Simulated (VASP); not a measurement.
A run of VASP 6.6.1:

INCAR

```
SYSTEM = TePb2S
PREC = Accurate
ENCUT = 500
EDIFF = 1E-6
ISMEAR = 0
SIGMA = 0.01
LREAL = .FALSE.
LASPH = .TRUE.
NELM = 120
ALGO = Normal
ISIF = 2
LWAVE = .FALSE.
LCHARG = .FALSE.
GGA = PS
NBANDS = 28
GGA_COMPAT = .FALSE.
```

File KPOINTS:

```
Automatic mesh
0
G
  3 3 3
  0 0 0
```

File POSCAR:

```
TePb2S
1.0
    2.2219760000      1.2828580000      7.2598920000
   -2.2219760000      1.2828580000      7.2598920000
    0.0000000000     -2.5657170000      7.2598920000
Te Pb S
1 2 1
Direct
    0.5010307266      0.5026957176      0.4968727958
    0.7398042685      0.7411079948      0.7446927409
    0.2601259204      0.2570845591      0.2571223349
   -0.0036511409      0.0009522637      0.0007157788
```

Potentials or basis: VASP PAW PBE potentials, release 64 (Te, Pb_d, S).

Run with:

```sh
$ cat potpaw_PBE.64/Te/POTCAR potpaw_PBE.64/Pb_d/POTCAR potpaw_PBE.64/S/POTCAR > POTCAR
$ mpirun -np 1 vasp_std > vasp.out
```

Hardware: 1 thread of Intel Xeon 8481C, with other jobs on the host.

Task: How long does it take, and how much memory?

Result: Run time: 2 min on 1 thread of Intel Xeon 8481C (shared host), peak memory 0.42 GiB. Counts: scf iterations 13, k points 14.
